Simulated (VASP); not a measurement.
Wanted: the native input for a VASP 6.6.1 run.

- Task: single point
- Functional: PBE
- Potentials or basis: VASP PAW PBE potentials, release 64 (Si)
- Cutoff: 500 eV
- k mesh: 10 × 10 × 5
- Occupations: fermi-dirac, width 0.02 eV
- Spin: no spin polarisation
- Dipole correction: no
- Further INCAR settings: ALGO = Normal; EDIFF = 1e-06; NBANDS = 16

The structure of Si lies in POSCAR:

```
Si
1.0
    3.8692537639      0.0000000000      0.0000000000
   -1.9346268820      3.3508720533      0.0000000000
    0.0000000000      0.0000000000      6.3953253058
Si
4
Direct
    0.6666666667      0.3333333333      0.9369905000
    0.3333333333      0.6666666667      0.4369905000
    0.6666666667      0.3333333333      0.5630095000
    0.3333333333      0.6666666667      0.0630095000
```

This isn't the form of Si at room conditions, which is diamond.

The input as run:

INCAR

```
ALGO     = Normal         # electronic algorithm
EDIFF    = 1E-6           # SCF threshold, eV
ENCUT    = 500            # plane-wave cutoff, eV
GGA      = PE             # functional
GGA_COMPAT= False        
ISIF     = 2              # what is computed and relaxed
ISMEAR   = -1             # smearing method
LASPH    = True           # aspherical terms in the spheres
LCHARG   = False          # write CHGCAR
LREAL    = False          # projectors in reciprocal space
LWAVE    = False          # write WAVECAR
NBANDS   = 16             # bands
NELM     = 120            # most SCF steps
PREC     = Accurate       # precision mode
SIGMA    = 0.02           # smearing width, eV
```

KPOINTS

```
k-points
0
Gamma
  10 10 5
```

Potentials or basis: VASP PAW PBE potentials, release 64 (Si).

Command:

```bash
$ cat potpaw_PBE.64/Si/POTCAR > POTCAR
$ mpirun -np 1 vasp_std > vasp.out
```

It gave:

```yaml
Pressure: -1.3 GPa
Largest_force: 0.017 eV/Å
Band_gap_on_the_k_mesh: 0.48 eV (least direct gap 0.96 eV)
```

Wall time 38 s on 1 thread of AMD EPYC 7R13 (shared host), peak memory 0.19 GiB.
